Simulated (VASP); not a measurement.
# CsCl (Fm-3m) in VASP: further runs, part 2 of 2

VASP 6.6.1. The steps go on from the part before.

## 3. Single point, PBE

INCAR

```
PREC     = Accurate       # precision mode
ENCUT    = 500            # plane-wave cutoff, eV
EDIFF    = 1E-6           # SCF threshold, eV
ISMEAR   = -1             # smearing method
SIGMA    = 0.1            # smearing width, eV
LREAL    = False          # projectors in reciprocal space
LASPH    = True           # aspherical terms in the spheres
NELM     = 120            # most SCF steps
ALGO     = Normal         # electronic algorithm
ISIF     = 2              # what is computed and relaxed
LWAVE    = False          # write WAVECAR
LCHARG   = False          # write CHGCAR
GGA      = PE             # functional
NBANDS   = 15             # bands
GGA_COMPAT= False
```

KPOINTS

```
regular mesh
0
Gamma
  5 5 5
```

POSCAR

```
CsCl
1.0
    0.0000000000      3.5349762837      3.5349762837
    3.5349762837      0.0000000000      3.5349762837
    3.5349762837      3.5349762837      0.0000000000
Cs Cl
1 1
Direct
    0.0000000000      0.0000000000      0.0000000000
    0.5000000000      0.5000000000      0.5000000000
```

Potentials or basis: VASP PAW PBE potentials, release 64 (Cs_sv, Cl).

The run is started by

```
$ cat potpaw_PBE.64/Cs_sv/POTCAR potpaw_PBE.64/Cl/POTCAR > POTCAR
$ mpirun -np 1 vasp_std > vasp.out
```

Run time: 12 s. Hardware: 1 thread of Intel Xeon 8259CL, shared host; peak memory 0.2 GiB.

The run converged. Its results:

| Quantity | Value |
| --- | --- |
| Free energy | -6.6372 eV |
| Pressure | 0.0 GPa |
| Band gap on the k mesh | 4.85 eV |

Levels at points of the mesh, in eV from the valence-band top:
```
           k point  band 4  band 5  band 6  band 7  band 8  band 9  band 10  band 11  band 12  band 13
(0.00, 0.00, 0.00)   -5.72   -5.72    0.00    0.00    0.00    4.85     7.02     7.02     7.02     7.91
```

Caveat: spin-orbit coupling is left out, which moves the levels of the heavy elements.

## 4. Single point, PBE

INCAR

```
SYSTEM = CsCl
PREC     = Accurate       ! precision mode
ENCUT    = 500            ! plane-wave cutoff, eV
EDIFF    = 1E-6           ! SCF threshold, eV
ISMEAR   = -1             ! smearing method
SIGMA    = 0.1            ! smearing width, eV
LREAL    = .FALSE.        ! projectors in reciprocal space
LASPH    = .TRUE.         ! aspherical terms in the spheres
NELM     = 120            ! most SCF steps
ALGO     = Normal         ! electronic algorithm
ISIF     = 2              ! what is computed and relaxed
LWAVE    = .FALSE.        ! write WAVECAR
LCHARG   = .FALSE.        ! write CHGCAR
GGA      = PE             ! functional
NBANDS   = 15             ! bands
GGA_COMPAT= .FALSE.
```

KPOINTS

```
regular mesh
0
G
  5 5 5
  0 0 0
```

POSCAR

```
CsCl
1.0
    0.0000000000      3.5349677762      3.5349677762
    3.5349677762      0.0000000000      3.5349677762
    3.5349677762      3.5349677762      0.0000000000
Cs Cl
1 1
Direct
    0.0000000000      0.0000000000      0.0000000000
    0.5000000000      0.5000000000      0.5000000000
```

Potentials or basis: VASP PAW PBE potentials, release 64 (Cs_sv, Cl).

The run is started by

```
$ cat potpaw_PBE.64/Cs_sv/POTCAR potpaw_PBE.64/Cl/POTCAR > POTCAR
$ mpirun -np 1 vasp_std > vasp.out
```

OUTCAR:

```text
SYSTEM = CsCl
   PREC = Accurate
   ENCUT = 500
   EDIFF = 1E-6
   ISMEAR = -1
   LREAL = .FALSE.
   LASPH = .TRUE.
   NELM = 120
   ISIF = 2
   GGA = PE

 ion  position               nearest neighbor table
   1  0.000  0.000  0.000-
   2  0.500  0.500  0.500-

  LATTYP: Found a face centered cubic cell.
 ALAT       =     7.0699355524

  Lattice vectors:

 A1 = (   0.0000000000,   3.5349677762,   3.5349677762)
 A2 = (   3.5349677762,   0.0000000000,   3.5349677762)
[... 345 lines left out ...]
     15       9.2611      0.00000

------------------------ aborting loop because EDIFF is reached ----------------------------------------

  FORCE on cell =-STRESS in cart. coord.  units (eV):
  Direction    XX          YY          ZZ          XY          YZ          ZX
  --------------------------------------------------------------------------------------
  -------------------------------------------------------------------------------------
  Total        0.0207028      0.0207028      0.0207028      0.0000000      0.0000000      0.0000000
  in kB        0.3754505      0.3754505      0.3754505      0.0000000      0.0000000      0.0000000
  external PRESSURE =       0.3754505 kB  Pullay stress =       0.0000000 kB

 VOLUME and BASIS-vectors are now :
 -----------------------------------------------------------------------------
  energy-cutoff  :      500.00
  volume of cell :       88.35
      direct lattice vectors                 reciprocal lattice vectors
     0.000000000  3.534967776  3.534967776    -0.141444005  0.141444005  0.141444005
     3.534967776  0.000000000  3.534967776     0.141444005 -0.141444005  0.141444005
     3.534967776  3.534967776  0.000000000     0.141444005  0.141444005 -0.141444005

 POSITION                                       TOTAL-FORCE (eV/Angst)
 -----------------------------------------------------------------------------------
      0.00000      0.00000      0.00000        -0.000000     -0.000000     -0.000000
      3.53497      3.53497      3.53497         0.000000      0.000000      0.000000
 -----------------------------------------------------------------------------------
    total drift:                                0.000000      0.000000      0.000000

  FREE ENERGIE OF THE ION-ELECTRON SYSTEM (eV)
  ---------------------------------------------------
  free  energy   TOTEN  =        -6.6371503558 eV

  energy  without entropy=       -6.6371503557  energy(sigma->0) =       -6.63715036
```

stdout:

```text
POSCAR found type information on POSCAR CsCl
 POSCAR found :  2 types and       2 ions
 scaLAPACK will be used
 LDA part: xc-table for (Slater+PW92), standard interpolation
 POSCAR, INCAR and KPOINTS ok, starting setup
 FFT: planning ... GRIDC
 FFT: planning ... GRID_SOFT
 FFT: planning ... GRID
 WAVECAR not read
 entering main loop
```

It took 12 s on 1 thread of Intel Xeon 8259CL, shared host; peak memory 0.2 GiB.

Results:

```yaml
Free_energy: -6.6372 eV
Pressure: 0.0 GPa
Band_gap_on_the_k_mesh: 4.85 eV
```

Caveat: spin-orbit coupling is left out, which moves the levels of the heavy elements.

## 5. Single point, PBE, collinear spin

INCAR

```
SYSTEM = CsCl
  PREC = Accurate
  ENCUT = 500
  EDIFF = 1E-6
  ISMEAR = -1
  SIGMA = 0.1
  LREAL = .FALSE.
  LASPH = .TRUE.
  NELM = 200
  ALGO = Normal
  ISIF = 2
  LWAVE = .FALSE.
  LCHARG = .TRUE.
  ISPIN = 2
  MAGMOM = 4 -4
  LORBIT = 11
  GGA = PE
  LELF = .TRUE.
  LVHAR = .TRUE.
  NBANDS = 19
  GGA_COMPAT = .FALSE.
```

KPOINTS is that of step 4.

POSCAR

```
CsCl
1.0
    0.0000000000      3.5371842036      3.5371842036
    3.5371842036      0.0000000000      3.5371842036
    3.5371842036      3.5371842036      0.0000000000
Cs Cl
1 1
Direct
    0.0000000000      0.0000000000      0.0000000000
    0.5000000000      0.5000000000      0.5000000000
```

The run is started by

```
$ cat potpaw_PBE.64/Cs_sv/POTCAR potpaw_PBE.64/Cl/POTCAR > POTCAR
$ mpirun -np 1 vasp_std > vasp.out
```

It took 38 s on 1 thread of Intel Xeon 8259CL, shared host; peak memory 0.24 GiB.

It converged, with:

```yaml
Free_energy: -6.6372 eV
Pressure: 0.0 GPa
Band_gap_on_the_k_mesh: 4.84 eV
Net_moment: 0.00 μB per cell
Valence_electrons_inside_the_program's_atomic_spheres: Cs 6.57; Cl 5.14
```

Levels at points of the mesh, in eV from the valence-band top:
Spin up:
```
           k point  band 4  band 5  band 6  band 7  band 8  band 9  band 10  band 11  band 12  band 13
(0.00, 0.00, 0.00)   -5.72   -5.72    0.00    0.00    0.00    4.84     7.02     7.02     7.02     7.91
```
Spin down:
| k point | band 4 | band 5 | band 6 | band 7 | band 8 | band 9 | band 10 | band 11 | band 12 | band 13 |
| --- | --- | --- | --- | --- | --- | --- | --- | --- | --- | --- |
| (0.00, 0.00, 0.00) | -5.72 | -5.72 | 0.00 | 0.00 | 0.00 | 4.84 | 7.02 | 7.02 | 7.02 | 7.91 |

Caveat: spin-orbit coupling is left out, which moves the levels of the heavy elements.
